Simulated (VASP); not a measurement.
# Co2PdO4 in VASP: notebook

Co2PdO4 is run at these levels: PBE; tasks: single point.

Program: VASP 6.6.1. These are calculated values, not measurements. Logs are shortened: lines on timing, memory, paths and dates and some standing lists are left out, and cuts for length are marked.

### Step 1. The cell of the first run

The cell holds a slab with vacuum, 7 atoms: a = 2.845 Å, b = 2.845 Å, c = 22.910 Å, α = 90.00°, β = 90.00°, γ = 120.00°.

### Step 2. Single point, PBE

Input file INCAR:

```
PREC     = Accurate       # precision mode
ENCUT    = 520            # plane-wave cutoff, eV
EDIFF    = 1E-6           # SCF threshold, eV
ISMEAR   = -1             # smearing method
SIGMA    = 0.05           # smearing width, eV
LREAL    = F              # projectors in reciprocal space
LASPH    = T              # aspherical terms in the spheres
NELM     = 100            # most SCF steps
ALGO     = Normal         # electronic algorithm
ISIF     = 2              # what is computed and relaxed
LWAVE    = F              # write WAVECAR
LCHARG   = F              # write CHGCAR
LDIPOL   = T            
IDIPOL   = 3            
DIPOL    = 0.5 0.5 0.500
GGA      = PE             # functional
NBANDS   = 35             # bands
```

Input file KPOINTS:

```
regular mesh
0
Gamma
  11 11 1
```

Input file POSCAR:

```
Co2PdO4
1.0
    2.8449990154      0.0000000000      0.0000000000
   -1.4224995077      2.4638414211      0.0000000000
    0.0000000000      0.0000000000     22.9095160000
O Co Pd
4 2 1
Direct
    0.0000000000      0.0000000000      0.3273748778
    0.6666666667      0.3333333333      0.4124712194
    0.6666666667      0.3333333333      0.5875287806
    0.3333333333      0.6666666667      0.6726251222
    0.3333333333      0.6666666667      0.3699230486
    0.0000000000      0.0000000000      0.6300769514
    0.6666666667      0.3333333333      0.5000000000
```

Potentials or basis: VASP PAW PBE potentials, release 64 (O, Co, Pd).

The run is started by

```bash
$ cat potpaw_PBE.64/O/POTCAR potpaw_PBE.64/Co/POTCAR potpaw_PBE.64/Pd/POTCAR > POTCAR
$ mpirun -np 1 vasp_std > vasp.out
```

OUTCAR:

```text
PREC = Accurate
   ENCUT = 520
   EDIFF = 1E-6
   ISMEAR = -1
   LREAL = F
   LASPH = T
   NELM = 100
   ISIF = 2
   GGA = PE

 ion  position               nearest neighbor table
   1  0.000  0.000  0.327-   5 1.91   5 1.91   5 1.91
   2  0.667  0.333  0.412-   5 1.91   5 1.91   5 1.91   7 2.01
   3  0.667  0.333  0.588-   6 1.91   6 1.91   6 1.91   7 2.01
   4  0.333  0.667  0.673-   6 1.91   6 1.91   6 1.91
   5  0.333  0.667  0.370-   2 1.91   1 1.91   2 1.91   1 1.91   1 1.91   2 1.91
   6  0.000  0.000  0.630-   3 1.91   4 1.91   3 1.91   4 1.91   3 1.91   4 1.91
   7  0.667  0.333  0.500-   2 2.01   3 2.01

  LATTYP: Found a hexagonal cell.
 ALAT       =     2.8449990154
 C/A-ratio  =     8.0525567411

  Lattice vectors:

 A1 = (   2.8449990154,   0.0000000000,   0.0000000000)
 A2 = (  -1.4224995077,   2.4638414211,   0.0000000000)
 A3 = (   0.0000000000,   0.0000000000,  22.9095160000)

Analysis of symmetry for initial positions (statically):
=====================================================================
 Subroutine PRICEL returns:
 Original cell was already a primitive cell.

 Routine SETGRP: Setting up the symmetry group for a
 hexagonal supercell.

 Subroutine GETGRP returns: Found 12 space group operations
 (whereof  6 operations were pure point group operations)
 out of a pool of 24 trial point group operations.

The static configuration has the point symmetry C_3v.
 The point group associated with its full space group is D_3d.

Analysis of symmetry for dynamics (positions and initial velocities):
=====================================================================
 Subroutine PRICEL returns:
 Original cell was already a primitive cell.

 Routine SETGRP: Setting up the symmetry group for a
 hexagonal supercell.

 Subroutine GETGRP returns: Found 12 space group operations
 (whereof  6 operations were pure point group operations)
 out of a pool of 24 trial point group operations.

The dynamic configuration has the point symmetry C_3v.
 The point group associated with its full space group is D_3d.

 Subroutine INISYM returns: Found 12 space group operations
 (whereof  6 operations are pure point group operations),
 and found     1 'primitive' translations

----------------------------------------------------------------------------------------

                                     Primitive cell

  volume of cell :     160.5871

  direct lattice vectors                    reciprocal lattice vectors
     2.844999015  0.000000000  0.000000000     0.351493971  0.202935138  0.000000000
    -1.422499508  2.463841421  0.000000000     0.000000000  0.405870277  0.000000000
     0.000000000  0.000000000 22.909516000     0.000000000  0.000000000  0.043649984

  length of vectors
     2.844999015  2.844999015 22.909516000     0.405870277  0.405870277  0.043649984

  position of ions in fractional coordinates (direct lattice)
     0.000000000  0.000000000  0.327374878
     0.666666667  0.333333333  0.412471219
     0.666666667  0.333333333  0.587528781
     0.333333333  0.666666667  0.672625122
     0.333333333  0.666666667  0.369923049
     0.000000000  0.000000000  0.630076951
     0.666666667  0.333333333  0.500000000

  ion indices of the primitive-cell ions
   primitive index   ion index
                 1           1
                 2           2
                 3           3
                 4           4
                 5           5
                 6           6
                 7           7

----------------------------------------------------------------------------------------

 KPOINTS: regular mesh

Automatic generation of k-mesh.
 Grid dimensions read from file:
 generate k-points for:   11   11    1

 Generating k-lattice:

  Cartesian coordinates                     Fractional coordinates (reciprocal lattice)
     0.031953997  0.018448649  0.000000000     0.090909091  0.000000000  0.000000000
     0.000000000  0.036897298  0.000000000     0.000000000  0.090909091  0.000000000
     0.000000000  0.000000000  0.043649984     0.000000000  0.000000000  1.000000000

  Length of vectors
     0.036897298  0.036897298  0.043649984

  Shift w.r.t. Gamma in fractional coordinates (k-lattice)
     0.000000000  0.000000000  0.000000000

 Subroutine IBZKPT returns following result:
 ===========================================

 Found     16 irreducible k-points:

 Following reciprocal coordinates:
            Coordinates               Weight
  0.000000  0.000000  0.000000      1.000000
  0.090909  0.000000  0.000000      6.000000
  0.181818 -0.000000  0.000000      6.000000
  0.272727  0.000000  0.000000      6.000000
  0.363636  0.000000  0.000000      6.000000
  0.454545  0.000000  0.000000      6.000000
[... 8 lines left out ...]
  0.272727  0.272727  0.000000      6.000000
  0.363636  0.272727  0.000000      6.000000
   k-points           NKPTS =     16   k-points in BZ     NKDIM =     16   number of bands    NBANDS=     35
   number of dos      NEDOS =    301   number of ions     NIONS =      7
   total plane-waves  NPLWV = 103680
   dimension x,y,z NGX =    24 NGY =   24 NGZ =  180
   dimension x,y,z NGXF=    48 NGYF=   48 NGZF=  360
   ions per type =               4   2   1
   NGX,Y,Z   is equivalent  to a cutoff of  14.02, 14.02, 13.06 a.u.
   NGXF,Y,Z  is equivalent  to a cutoff of  28.05, 28.05, 26.12 a.u.
 SYSTEM =  unknown system
   PREC   = accura    normal or accurate (medium, high low for compatibility)
   ISTART =      0    job   : 0-new  1-cont  2-samecut
   ICHARG =      2    charge: 1-file 2-atom 10-const
   ISPIN  =      1    spin polarized calculation?
   LNONCOLLINEAR =      F non collinear calculations
   LSORBIT =      F    spin-orbit coupling
   LASPH  =      T    aspherical Exc in radial PAW
   ENCUT  =  520.0 eV  38.22 Ry    6.18 a.u.   5.29  5.29 42.60*2*pi/ulx,y,z
   NELM   =    100;   NELMIN=  2; NELMDL= -5     # of ELM steps
   EDIFF  = 0.1E-05   stopping-criterion for ELM
   LREAL  =      F    real-space projection
   EDIFFG = 0.1E-04   stopping-criterion for IOM
   NSW    =      0    number of steps for IOM
   IBRION =     -1    ionic relax: 0-MD 1-quasi-New 2-CG
   NFREE  =      0    steps in history (QN), initial steepest desc. (CG)
   ISIF   =      2    stress and relaxation
   ISYM   =      2    0-nonsym 1-usesym 2-fastsym
   POTIM  = 0.5000    time-step for ionic-motion
   TEBEG  =    0.0;   TEEND  =   0.0 temperature during run
   PSTRESS=    0.0 pullay stress
   NELECT =      52.0000    total number of electrons
   NUPDOWN=      -1.0000    fix difference up-down
   EMIN   =  10.00;   EMAX   =-10.00  energy-range for DOS
   EFERMI =   0.00;   METHOD = LEGACY
   ISMEAR =    -1;   SIGMA  =   0.05  broadening in eV -4-tet -1-fermi 0-gaus
   EFERMI_NEDOS =   21; number of points for ismear=-14 and -15
   IALGO  =     38    algorithm
   IMIX   =      4    mixing-type and parameters
     AMIX     =   0.40;   BMIX     =  1.00
     AMIX_MAG =   1.60;   BMIX_MAG =  1.00
  volume/ion in A,a.u.               =      22.94       154.81
  Fermi-wavevector in a.u.,A,eV,Ry     =   1.124188  2.124408 17.195030  1.263799
  Thomas-Fermi vector in A             =   2.260859
   LORBIT       =      0    0 simple, 1 ext, 2 COOP (PROOUT), +10 PAW based schemes
   GGA     = PE    functional components
   LHFCALC =     F    Hartree Fock is set to
   AEXX    =    0.0000 exact exchange contribution
   IVDW    =     0    specifies the selected vdW correction
   LEPSILON=     F    determine dielectric tensor
   LRPA    =     F    only Hartree local field effects (RPA)
 non-spin polarized calculation
  energy-cutoff  :      520.00
  volume of cell :      160.59
 maximum number of plane-waves:      4341
 NGX is ok and might be reduce to    24

 number of electron      52.0000011 magnetization

 dipolmoment           0.000000      0.000000     -0.000000 electrons x Angstroem

 Free energy of the ion-electron system (eV)
  ---------------------------------------------------
  ext. energy  EPLUGINS =         0.00000000
  ---------------------------------------------------
  free energy    TOTEN  =       -45.07833379 eV

  energy without entropy =      -45.00398524  energy(sigma->0) =      -45.04115952

 E-fermi :  -1.7373     XC(G=0):  -5.7694

 val. band max:       -1.7486954990   @ k =   0.0909   0.0000   0.0000
 cond. band min:      -1.7265249111   @ k =   0.2727   0.0000   0.0000
 fundamental gap:      0.0221705879
 Fermi energy:        -1.7373108022

 k-point     1 :       0.0000    0.0000    0.0000
  band No.  band energies     occupation
      1     -21.7711      2.00000
      2     -21.6354      2.00000
      3     -19.5612      2.00000
      4     -19.4910      2.00000
      5      -8.9292      2.00000
      6      -7.9180      2.00000
[... 27 lines left out ...]
     34       5.5006      0.00000
     35       5.7073      0.00000

 k-point     2 :       0.0909    0.0000    0.0000
  band No.  band energies     occupation
      1     -21.6861      2.00000
      2     -21.5480      2.00000
      3     -19.5454      2.00000
      4     -19.4795      2.00000
      5      -8.8858      2.00000
      6      -7.8681      2.00000
[... 27 lines left out ...]
     34       5.7134      0.00000
     35       5.9323      0.00000

 k-point     3 :       0.1818   -0.0000    0.0000
  band No.  band energies     occupation
      1     -21.4517      2.00000
      2     -21.3061      2.00000
      3     -19.5007      2.00000
      4     -19.4470      2.00000
      5      -8.7868      2.00000
      6      -7.8360      2.00000
[... 27 lines left out ...]
     34       6.3277      0.00000
     35       6.5620      0.00000

 k-point     4 :       0.2727    0.0000    0.0000
  band No.  band energies     occupation
      1     -21.1324      2.00000
      2     -20.9736      2.00000
      3     -19.4346      2.00000
      4     -19.3992      2.00000
      5      -8.6851      2.00000
      6      -7.9848      2.00000
[... 27 lines left out ...]
     34       7.3129      0.00000
     35       7.5267      0.00000

 k-point     5 :       0.3636    0.0000    0.0000
  band No.  band energies     occupation
      1     -20.8293      2.00000
      2     -20.6539      2.00000
      3     -19.3589      2.00000
      4     -19.3437      2.00000
      5      -8.6585      2.00000
      6      -8.2797      2.00000
[... 334 lines left out ...]
 k-point    14 :       0.3636    0.1818    0.0000
  band No.  band energies     occupation
      1     -20.5895      2.00000
      2     -20.4015      2.00000
      3     -19.2500      2.00000
      4     -19.2488      2.00000
      5      -8.5651      2.00000
      6      -8.2346      2.00000
[... 27 lines left out ...]
     34       9.9876      0.00000
     35      10.7129      0.00000

 k-point    15 :       0.2727    0.2727    0.0000
  band No.  band energies     occupation
      1     -20.5849      2.00000
      2     -20.3979      2.00000
      3     -19.2375      2.00000
      4     -19.2353      2.00000
      5      -8.3393      2.00000
      6      -8.2253      2.00000
[... 27 lines left out ...]
     34       9.6725      0.00000
     35      10.6470      0.00000

 k-point    16 :       0.3636    0.2727    0.0000
  band No.  band energies     occupation
      1     -20.5330      2.00000
      2     -20.3440      2.00000
      3     -19.2040      2.00000
      4     -19.2039      2.00000
      5      -8.3039      2.00000
      6      -8.1436      2.00000
[... 27 lines left out ...]
     34       9.3178      0.00000
     35      11.1754      0.00000

------------------------ aborting loop because EDIFF is reached ----------------------------------------

 vacuum level on the upper side and lower side of the slab       (xc-potential included)        -0.336        -0.336

  FORCE on cell =-STRESS in cart. coord.  units (eV):
  Direction    XX          YY          ZZ          XY          YZ          ZX
  --------------------------------------------------------------------------------------
  -------------------------------------------------------------------------------------
  Total       -1.3036716     -1.3036716     -2.0147780     -0.0000000     -0.0000000     -0.0000000
  in kB      -13.0067261    -13.0067261    -20.1014321     -0.0000000     -0.0000000     -0.0000000
  external PRESSURE =     -15.3716281 kB  Pullay stress =       0.0000000 kB

 VOLUME and BASIS-vectors are now :
 -----------------------------------------------------------------------------
  energy-cutoff  :      520.00
  volume of cell :      160.59
      direct lattice vectors                 reciprocal lattice vectors
     2.844999015  0.000000000  0.000000000     0.351493971  0.202935138  0.000000000
    -1.422499508  2.463841421  0.000000000     0.000000000  0.405870277  0.000000000
     0.000000000  0.000000000 22.909516000     0.000000000  0.000000000  0.043649984

 POSITION                                       TOTAL-FORCE (eV/Angst)
 -----------------------------------------------------------------------------------
      0.00000      0.00000      7.50000         0.000000     -0.000000      1.260558
      1.42250      0.82128      9.44952        -0.000000      0.000000      0.091479
      1.42250      0.82128     13.46000         0.000000     -0.000000     -0.091479
     -0.00000      1.64256     15.40952         0.000000      0.000000     -1.260558
     -0.00000      1.64256      8.47476        -0.000000      0.000000     -1.408535
      0.00000      0.00000     14.43476         0.000000     -0.000000      1.408535
      1.42250      0.82128     11.45476        -0.000000     -0.000000     -0.000000
 -----------------------------------------------------------------------------------
    total drift:                               -0.000000      0.000000     -0.000000

  FREE ENERGIE OF THE ION-ELECTRON SYSTEM (eV)
  ---------------------------------------------------
  free  energy   TOTEN  =       -45.0783337916 eV

  energy  without entropy=      -45.0039852399  energy(sigma->0) =      -45.04115952

 vacuum level on the upper side and lower side of the slab         5.757         5.757
```

Wall time 1.7 min (1 thread of Intel Xeon 6975P-C (Granite Rapids), shared host); peak memory 0.35 GiB.

Results:

| Quantity | Value |
| --- | --- |
| Free energy | -45.0783 eV |
| Largest force | 1.409 eV/Å |
| Band gap on the k mesh | zero (bands 26 and 27 overlap by 0.09 eV) |

Forces in eV/Å, atoms in the order of the input:
```
O    0.000  0.000  1.261
O    0.000  0.000  0.091
O    0.000  0.000 -0.091
O    0.000  0.000 -1.261
Co   0.000  0.000 -1.409
Co   0.000  0.000  1.409
Pd   0.000  0.000  0.000
```

Levels at points of the mesh, in eV from the Fermi level:
| k point | band 23 | band 24 | band 25 | band 26 | band 27 | band 28 | band 29 | band 30 |
| --- | --- | --- | --- | --- | --- | --- | --- | --- |
| (0.00, 0.00, 0.00) | -1.24 | -0.61 | -0.61 | -0.04 | 0.03 | 2.40 | 2.40 | 2.52 |

Caveat: the run has no spin polarisation; semilocal functionals often make such compounds metallic where correlation or magnetic order opens a gap, which also shifts bond lengths. Spin polarisation is off, so any magnetic state and its effect on volume and gap are missing.

[end of part 1 of 2]

The gap in the log of VASP goes by the Fermi energy; the results here count the filled bands.